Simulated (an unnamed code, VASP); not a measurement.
Two plane-wave programs on Lu

Contents of INCAR:

```
PREC     = Accurate       # precision mode
ENCUT    = 520            # plane-wave cutoff, eV
EDIFF    = 1E-6           # SCF threshold, eV
ISMEAR   = -1             # smearing method
SIGMA    = 0.1            # smearing width, eV
LREAL    = False          # projectors in reciprocal space
LASPH    = True           # aspherical terms in the spheres
NELM     = 60             # most SCF steps
ALGO     = Normal         # electronic algorithm
ISIF     = 2              # what is computed and relaxed
LWAVE    = False          # write WAVECAR
LCHARG   = True           # write CHGCAR
GGA      = PE             # functional
LELF     = True           # ELF
LVHAR    = True         
NBANDS   = 58             # bands
```

File KPOINTS:

```
Automatic mesh
0
Gamma
  14 14 4
```

The input POSCAR:

```
Lu
1.0
    3.4261870447      0.0000000000      0.0000000000
   -1.7130935224      2.9671650189      0.0000000000
    0.0000000000      0.0000000000     10.9819226531
Lu
4
Direct
    0.0000000000      0.0000000000      1.0000000000
    0.0000000000      0.0000000000      0.5000000000
    0.3333333333      0.6666666667      0.2500000000
    0.6666666667      0.3333333333      0.7500000000
```

Input for the unnamed code:

```yaml
crystal:
  lattice:
    - [3.4261870447, 0.0, 0.0]
    - [-1.7130935224, 2.9671650189, 0.0]
    - [0.0, 0.0, 10.9819226531]
  atoms:
    - { symbol: Lu, position: [0.0, 0.0, 1.0] }
    - { symbol: Lu, position: [0.0, 0.0, 0.5] }
    - { symbol: Lu, position: [0.3333333333, 0.6666666667, 0.25] }
    - { symbol: Lu, position: [0.6666666667, 0.3333333333, 0.75] }
hamiltonian:
  xc: pbe
  pseudopotentials:
    kind: paw
    paw:
      Lu: "pseudopotentials/Lu.paw"
basis:
  ecutwfc: 420
  fft_grid_basis: typed
kpoints:
  mp_grid: { grid: [14, 14, 4], shift: [0, 0, 0] }
magnetization:
  spin_polarized: false
scf:
  occupations: { method: fermi_dirac, width: 0.1 }
output:
  stress: true
```

Alike in both runs: task single point; functional PBE; k mesh 14 × 14 × 4; occupations fermi-dirac, width 0.1 eV; no spin polarisation.

|  | VASP | unnamed code |
| --- | --- | --- |
| version | VASP 6.6.1 | unnamed code |
| potentials or method | VASP PAW PBE potentials, release 64 (Lu) | plane waves (420 eV) with PAW, scalar-relativistic |
| plane-wave cutoff (eV) | 520 | 420 |
| valence electrons in the cell | 100 | 100 |

|  | VASP | unnamed code | unnamed code less VASP |
| --- | --- | --- | --- |
| pressure (GPa) | 2.1 | 1.9 | -0.19 |
| traceless stress, the component that is largest in VASP (GPa) | 0.08 | 0.09 | +0.003 |

Spin-orbit coupling is off throughout.
